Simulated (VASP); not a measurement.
# Ni: single point with PBE

Ni:

```
Ni
1.0
     0.00000    1.85891    1.85891
     1.85891    0.00000    1.85891
     1.85891    1.85891    0.00000
Ni
1
Direct
  0.00000 0.00000 0.00000
```

```yaml
Program: VASP 6.6.1
Task: single point
Functional: PBE
Potentials_or_basis: VASP PAW PBE potentials, release 64 (Ni)
Cutoff: 520 eV
k_mesh: 24 × 24 × 24
Occupations: gaussian, width 0.15 eV
Spin: collinear spin, ferromagnetic start
Starting_moments: "[0.25] μB"
Fixed_moment: 0.25 μB
Dipole_correction: no
Further_INCAR_settings: ALGO = Normal; EDIFF = 1e-06; NBANDS = 15
```

```json
{"Pressure": "-22.1 GPa", "Net moment": "0.25 μB per cell", "Site moments": "Ni +0.27 μB", "Valence electrons inside the program's atomic spheres": "Ni 9.07"}
```

It took 55 s on 1 thread of Intel(R) Xeon(R) 6975P-C (Granite Rapids) (shared host), peak memory 0.23 GiB.

Caveat: the cell stands under tension; the total moment is fixed, so each spin has its own Fermi level and the state may be an excited one.
